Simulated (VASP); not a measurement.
# SnS2 (P-3m1) in VASP: G0W0 quasiparticle levels with PBE

Aim: the G0W0 quasiparticle levels of SnS2 with PBE.

Everything below comes from runs of VASP 6.6.1. Logs are shortened: lines on timing, memory, paths and dates and some standing lists are left out, and cuts for length are marked.

## Step 1: The cell of the first run

It takes space group P-3m1 (No. 164, trigonal). The conventional cell has a = 3.661 Å, b = 3.661 Å, c = 5.723 Å, α = 90.00°, β = 90.00°, γ = 120.00°. Sn (site symmetry -3m) has 6 S at 2.57 Å within 3.4 Å. S (site symmetry 3m) has 3 Sn at 2.57 Å and 12 S at 3.52 to 3.66 Å within 3.7 Å.

## Step 2: G0W0 quasiparticle levels, PBE

POSCAR

```
SnS2
1.0
    3.6607548065      0.0000000000      0.0000000000
   -1.8303774033      3.1703066595      0.0000000000
    0.0000000000      0.0000000000      5.7233096226
Sn S
1 2
Direct
    0.0000000000      0.0000000000      0.0000000000
    0.3333333333      0.6666666667      0.2546074586
    0.6666666667      0.3333333333      0.7453925414
```

INCAR.step1

```
  PREC = Accurate
  ENCUT = 500
  EDIFF = 1E-8
  ISMEAR = 0
  SIGMA = 0.01
  LREAL = False
  LASPH = True
  NELM = 60
  ALGO = Normal
  LWAVE = True
  LCHARG = False
  GGA = PE
```

INCAR.step2

```
  PREC = Accurate
  ENCUT = 500
  EDIFF = 1E-8
  ISMEAR = 0
  SIGMA = 0.01
  LREAL = False
  LASPH = True
  NELM = 1
  ALGO = Exact
  LWAVE = True
  LCHARG = False
  GGA = PE
  NBANDS = 290
  LOPTICS = True
  ISTART = 1
```

INCAR.step3

```
  PREC = Accurate
  ENCUT = 500
  EDIFF = 1E-8
  ISMEAR = 0
  SIGMA = 0.01
  LREAL = False
  LASPH = True
  ALGO = EVGW0
  LWAVE = False
  LCHARG = False
  GGA = PE
  NELMGW = 1
  NBANDS = 290
  ENCUTGW = 150.0
  NOMEGA = 96
  PRECFOCK = Fast
  ISTART = 1
  NBANDSGW = 21
  OMEGAMAX = 20
```

KPOINTS

```
Automatic mesh
0
Gamma
  6 6 2
```

Potentials or basis: VASP PAW PBE potentials, release 64 (Sn_d_GW, S_GW).

The run is started by

```sh
cat potpaw_PBE.64/Sn_d_GW/POTCAR potpaw_PBE.64/S_GW/POTCAR > POTCAR
cp INCAR.step1 INCAR
mpirun -np 1 vasp_std > vasp.out
cp INCAR.step2 INCAR
mpirun -np 1 vasp_std > vasp.out
cp INCAR.step3 INCAR
mpirun -np 1 vasp_std > vasp.out
```

OUTCAR:

```text
PREC = Accurate
   ENCUT = 500
   EDIFF = 1E-8
   ISMEAR = 0
   LREAL = False
   LASPH = True
   GGA = PE
   NELMGW = 1
   ENCUTGW = 150.0
   PRECFOCK = Fast
   ISTART = 1

 ion  position               nearest neighbor table
   1  0.000  0.000  0.000-   2 2.57   3 2.57   3 2.57   2 2.57   3 2.57   2 2.57
   2  0.333  0.667  0.255-   1 2.57   1 2.57   1 2.57
   3  0.667  0.333  0.745-   1 2.57   1 2.57   1 2.57

  LATTYP: Found a hexagonal cell.
 ALAT       =     3.6607548065
 C/A-ratio  =     1.5634233717

  Lattice vectors:

 A1 = (   3.6607548065,   0.0000000000,   0.0000000000)
 A2 = (  -1.8303774033,   3.1703066595,   0.0000000000)
 A3 = (   0.0000000000,   0.0000000000,   5.7233096226)

Analysis of symmetry for initial positions (statically):
=====================================================================
 Subroutine PRICEL returns:
 Original cell was already a primitive cell.

 Routine SETGRP: Setting up the symmetry group for a
 hexagonal supercell.

 Subroutine GETGRP returns: Found 12 space group operations
 (whereof 12 operations were pure point group operations)
 out of a pool of 24 trial point group operations.

The static configuration has the point symmetry D_3d.

Analysis of symmetry for dynamics (positions and initial velocities):
=====================================================================
 Subroutine PRICEL returns:
 Original cell was already a primitive cell.

 Routine SETGRP: Setting up the symmetry group for a
 hexagonal supercell.

 Subroutine GETGRP returns: Found 12 space group operations
 (whereof 12 operations were pure point group operations)
 out of a pool of 24 trial point group operations.

The dynamic configuration has the point symmetry D_3d.

 Subroutine INISYM returns: Found 12 space group operations
 (whereof 12 operations are pure point group operations),
 and found     1 'primitive' translations

----------------------------------------------------------------------------------------

                                     Primitive cell

  volume of cell :      66.4231

  direct lattice vectors                    reciprocal lattice vectors
     3.660754806  0.000000000  0.000000000     0.273167708  0.157713450  0.000000000
    -1.830377403  3.170306660  0.000000000     0.000000000  0.315426899  0.000000000
     0.000000000  0.000000000  5.723309623     0.000000000  0.000000000  0.174724079

  length of vectors
     3.660754806  3.660754807  5.723309623     0.315426899  0.315426899  0.174724079

  position of ions in fractional coordinates (direct lattice)
     0.000000000  0.000000000  0.000000000
     0.333333333  0.666666667  0.254607459
     0.666666667  0.333333333  0.745392541

  ion indices of the primitive-cell ions
   primitive index   ion index
                 1           1
                 2           2
                 3           3

----------------------------------------------------------------------------------------

 KPOINTS: Automatic mesh

Automatic generation of k-mesh.
 Grid dimensions read from file:
 generate k-points for:    6    6    2

 Generating k-lattice:

  Cartesian coordinates                     Fractional coordinates (reciprocal lattice)
     0.045527951  0.026285575  0.000000000     0.166666667  0.000000000  0.000000000
     0.000000000  0.052571150  0.000000000     0.000000000  0.166666667  0.000000000
     0.000000000  0.000000000  0.087362039     0.000000000  0.000000000  0.500000000

  Length of vectors
     0.052571150  0.052571150  0.087362039

  Shift w.r.t. Gamma in fractional coordinates (k-lattice)
     0.000000000  0.000000000  0.000000000

 Subroutine IBZKPT returns following result:
 ===========================================

 Found     14 irreducible k-points:

 Following reciprocal coordinates:
            Coordinates               Weight
  0.000000  0.000000  0.000000      1.000000
  0.166667 -0.000000  0.000000      6.000000
  0.333333  0.000000  0.000000      6.000000
  0.500000  0.000000  0.000000      3.000000
  0.166667  0.166667  0.000000      6.000000
  0.333333  0.166667  0.000000     12.000000
  0.333333  0.333333  0.000000      2.000000
  0.000000  0.000000  0.500000      1.000000
  0.166667 -0.000000  0.500000      6.000000
  0.333333  0.000000  0.500000      6.000000
  0.500000  0.000000  0.500000      3.000000
  0.166667  0.166667  0.500000      6.000000
  0.333333  0.166667  0.500000     12.000000
  0.333333  0.333333  0.500000      2.000000
   k-points           NKPTS =     14   k-points in BZ     NKDIM =     72   number of bands    NBANDS=    290
   number of dos      NEDOS =    301   number of ions     NIONS =      3
   total plane-waves  NPLWV =  32928
   dimension x,y,z NGX =    28 NGY =   28 NGZ =   42
   dimension x,y,z NGXF=    56 NGYF=   56 NGZF=   84
   ions per type =               1   2
   NGX,Y,Z   is equivalent  to a cutoff of  12.72, 12.72, 12.20 a.u.
   NGXF,Y,Z  is equivalent  to a cutoff of  25.43, 25.43, 24.40 a.u.
 SYSTEM =  unknown system
   PREC   = accura    normal or accurate (medium, high low for compatibility)
   ISTART =      1    job   : 0-new  1-cont  2-samecut
   ICHARG =      0    charge: 1-file 2-atom 10-const
   ISPIN  =      1    spin polarized calculation?
   LNONCOLLINEAR =      F non collinear calculations
   LSORBIT =      F    spin-orbit coupling
   LASPH  =      T    aspherical Exc in radial PAW
   ENCUT  =  500.0 eV  36.75 Ry    6.06 a.u.   6.67  6.67 10.43*2*pi/ulx,y,z
   NELM   =     60;   NELMIN=  2; NELMDL=  0     # of ELM steps
   EDIFF  = 0.1E-07   stopping-criterion for ELM
   LREAL  =      F    real-space projection
   EDIFFG = 0.1E-06   stopping-criterion for IOM
   NSW    =      0    number of steps for IOM
   IBRION =     -1    ionic relax: 0-MD 1-quasi-New 2-CG
   NFREE  =      0    steps in history (QN), initial steepest desc. (CG)
   ISIF   =      0    stress and relaxation
   ISYM   =      3    0-nonsym 1-usesym 2-fastsym
   POTIM  = 0.5000    time-step for ionic-motion
   TEBEG  =    0.0;   TEEND  =   0.0 temperature during run
   PSTRESS=    0.0 pullay stress
   NELECT =      26.0000    total number of electrons
   NUPDOWN=      -1.0000    fix difference up-down
   EMIN   =  10.00;   EMAX   =-10.00  energy-range for DOS
   EFERMI =   0.00;   METHOD = LEGACY
   ISMEAR =     0;   SIGMA  =   0.01  broadening in eV -4-tet -1-fermi 0-gaus
   EFERMI_NEDOS =   21; number of points for ismear=-14 and -15
   IALGO  =     38    algorithm
   IMIX   =      4    mixing-type and parameters
     AMIX     =   0.40;   BMIX     =  1.00
     AMIX_MAG =   1.60;   BMIX_MAG =  1.00
  volume/ion in A,a.u.               =      22.14       149.42
  Fermi-wavevector in a.u.,A,eV,Ry     =   1.197548  2.263037 19.512401  1.434121
  Thomas-Fermi vector in A             =   2.333460
   LORBIT       =      0    0 simple, 1 ext, 2 COOP (PROOUT), +10 PAW based schemes
   GGA     = PE    functional components
   LHFCALC =     T    Hartree Fock is set to
   PRECFOCK=fast      Normal, Fast or Accurate (Low or Medium for compatibility)
   ENCUT4O =  -1.0   cutoff for four orbital integrals eV
   NKREDX  =     1    reduce k-point grid by
   NKREDY  =     1    reduce k-point grid by
   NKREDZ  =     1    reduce k-point grid by
   AEXX    =    1.0000 exact exchange contribution
   HFSCREEN=    0.0000 screening length (either q_TF or 0.3 A-1)
   HFSCREENC=   0.0000 screening length for correlation (either q_TF or 0.3 A-1)
   ENCUTFOCK=  -1.0 apply spherical cutoff to Coloumb kernel
   IVDW    =     0    specifies the selected vdW correction
   LEPSILON=     F    determine dielectric tensor
   LRPA    =     F    only Hartree local field effects (RPA)
   LRPAFORCE           =     F    calculate RPA forces
   ENCUTGW             = 150.0    cutoff for response function in eV
   ENCUTGWSOFT         = 120.0    soft cutoff for Coulomb kernel in GW response function in eV
   ENCUTLF             =  -1.0    cutoff for local field effects
   NELMGW              =     1    number of iterations in solving QP/BSE equation
   NELMHF              =     1    number of iterations in the inner HF iteration
   NKREDLFX            =     1    NKREDLFY  =   1   NKREDLFZ  =   1
 non-spin polarized calculation
 Gauss-broadening in eV      SIGMA  =   0.01
  energy-cutoff  :      500.00
  volume of cell :       66.42
 maximum number of plane-waves:      1701
 NGX is ok and might be reduce to    28
   NGX = 13   NGY = 13   NGZ = 21
 maximum number of plane-waves:       287

 QP shifts <psi_nk| G(iteration)W_0 |psi_nk>: iteration 1
 for sc-GW calculations column KS-energies equals QP-energies in previous step
 and V_xc(KS)=  KS-energies - (<T + V_ion + V_H > + <T+V_H+V_ion>^1  + <V_x>^1)

 k-point   1 :       0.0000    0.0000    0.0000
  band No.  KS-energies  QP-energies   sigma(KS)   V_xc(KS)     V^pw_x(r,r')   Z            occupation Imag(sigma)

      1     -16.9605     -19.5731     -21.0868     -17.4751     -27.1553       0.7234       2.0000       0.1953
      2     -16.9605     -19.5731     -21.0868     -17.4751     -27.1553       0.7234       2.0000       0.1953
      3     -16.9206     -19.4850     -21.0380     -17.4442     -27.0162       0.7136       2.0000       0.1087
      4     -16.8925     -19.4949     -21.0988     -17.4952     -27.0815       0.7222       2.0000       0.1212
      5     -16.8925     -19.4949     -21.0988     -17.4952     -27.0815       0.7222       2.0000       0.1212
      6      -9.8504     -10.0380     -12.9346     -12.6229     -20.7956       0.6020       2.0000       1.3520
[... 13 lines left out ...]
     20      13.4903      13.8001     -10.4204     -10.8229      -5.2059       0.7699       0.0000      -0.2160
     21      14.8382      14.8810      -9.6642      -9.7208      -4.0865       0.7576       0.0000      -0.3323

 k-point   2 :       0.1667   -0.0000    0.0000
  band No.  KS-energies  QP-energies   sigma(KS)   V_xc(KS)     V^pw_x(r,r')   Z            occupation Imag(sigma)

      1     -16.9782     -19.5817     -21.0567     -17.4595     -27.1618       0.7238       2.0000       0.2172
      2     -16.9464     -19.5743     -21.1119     -17.4939     -27.1907       0.7264       2.0000       0.2054
      3     -16.9102     -19.4873     -21.0565     -17.4604     -27.0374       0.7167       2.0000       0.1134
      4     -16.9002     -19.4873     -21.0716     -17.4765     -27.0465       0.7196       2.0000       0.1122
      5     -16.8902     -19.4903     -21.0889     -17.4909     -27.0602       0.7226       2.0000       0.1123
      6      -9.5440      -9.7495     -13.0526     -12.7073     -20.7860       0.5954       2.0000       1.2585
[... 13 lines left out ...]
     20      13.6822      13.9853     -10.1472     -10.5391      -4.8958       0.7732       0.0000      -0.2303
     21      14.2430      14.5452     -10.1451     -10.5384      -4.8331       0.7685       0.0000      -0.2493
[... 258 lines left out ...]
      5     -16.8610     -19.4677     -21.1073     -17.5107     -27.0725       0.7248       2.0000       0.1071
      6      -7.8884      -8.1843     -13.9409     -13.4667     -21.0581       0.6239       2.0000       0.9585
[... 13 lines left out ...]
     20      14.2324      14.4730     -10.0946     -10.4097      -4.6628       0.7635       0.0000      -0.2504
     21      14.4467      14.6689     -10.2904     -10.5842      -4.7584       0.7564       0.0000      -0.2916

 k-point  14 :       0.3333    0.3333    0.5000
  band No.  KS-energies  QP-energies   sigma(KS)   V_xc(KS)     V^pw_x(r,r')   Z            occupation Imag(sigma)

      1     -16.9850     -19.5659     -21.0299     -17.4526     -27.1900       0.7215       2.0000       0.2470
      2     -16.9850     -19.5659     -21.0299     -17.4526     -27.1900       0.7215       2.0000       0.2470
      3     -16.8908     -19.4714     -21.0687     -17.4813     -27.0359       0.7194       2.0000       0.1083
      4     -16.8908     -19.4714     -21.0687     -17.4813     -27.0359       0.7194       2.0000       0.1083
      5     -16.8695     -19.4671     -21.0961     -17.4969     -27.0615       0.7217       2.0000       0.1049
      6      -7.3355      -7.6424     -14.3150     -13.8336     -21.3291       0.6374       2.0000       0.9344
[... 13 lines left out ...]
     20      13.6067      13.8177     -10.1423     -10.4174      -4.8267       0.7670       0.0000      -0.2254
     21      13.6148      13.9031      -9.9989     -10.3728      -4.7036       0.7713       0.0000      -0.2224
```

Run time: 69 min. Hardware: 1 thread of Intel Xeon 8259CL, shared host; peak memory 1.2 GiB.

Results:

* Quasiparticle gap: 2.18 eV
* Least direct quasiparticle gap: 2.50 eV
* Band gap of the starting levels on the mesh: 1.38 eV
* Least direct gap of the starting levels on the mesh: 1.68 eV

Caveat: the k points lie up to 0.55 Å⁻¹ apart; bands, screening cutoff and mesh are small and nothing is extrapolated, so the quasiparticle values aren't converged; spin-orbit coupling is left out, which moves the levels of the heavy elements.
